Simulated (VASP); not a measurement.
A run of VASP 6.6.1 is set up as follows.

INCAR

```
SYSTEM = TcN2
ALGO = Normal
EDIFF = 1E-6
ENCUT = 600
GGA = PE
GGA_COMPAT = .False.
ISIF = 2
ISMEAR = -1
IVDW = 12
LASPH = .True.
LCHARG = .False.
LREAL = .False.
LWAVE = .False.
NBANDS = 18
NELM = 120
PREC = Accurate
SIGMA = 0.1
```

KPOINTS

```
k-points
0
Gamma
  8 8 8
  0 0 0
```

POSCAR

```
TcN2
1.0
    0.0000000000      2.4445490000      2.4445490000
    2.4445490000      0.0000000000      2.4445490000
    2.4445490000      2.4445490000      0.0000000000
Tc N
1 2
Direct
    0.0000000000      0.0000000000      0.0000000000
    0.7500000000      0.7500000000      0.7500000000
    0.2500000000      0.2500000000      0.2500000000
```

Potentials or basis: VASP PAW PBE potentials, release 64 (Tc_pv, N).

Command:

```bash
$ cat potpaw_PBE.64/Tc_pv/POTCAR potpaw_PBE.64/N/POTCAR > POTCAR
$ mpirun -np 1 vasp_std > vasp.out
```

(1) Estimate the dispersion energy per atom.

(2) Estimate the pressure.

(3) Estimate the band gap on the k mesh.

## Answers

(1) -0.291 eV.

(2) -10.4 GPa.

(3) zero (an odd number of electrons rules out a gap without spin polarisation).

Caveat: the cell stands under tension; an odd number of electrons without spin polarisation forces a metal; a magnetic or distorted state may lie lower.

Cost: the PBE+D3(BJ) single point behind this (3 atoms in its input) took 18 s of wall time on one MPI rank of Intel Xeon 8481C. The host was shared with other jobs, which can slow a run.
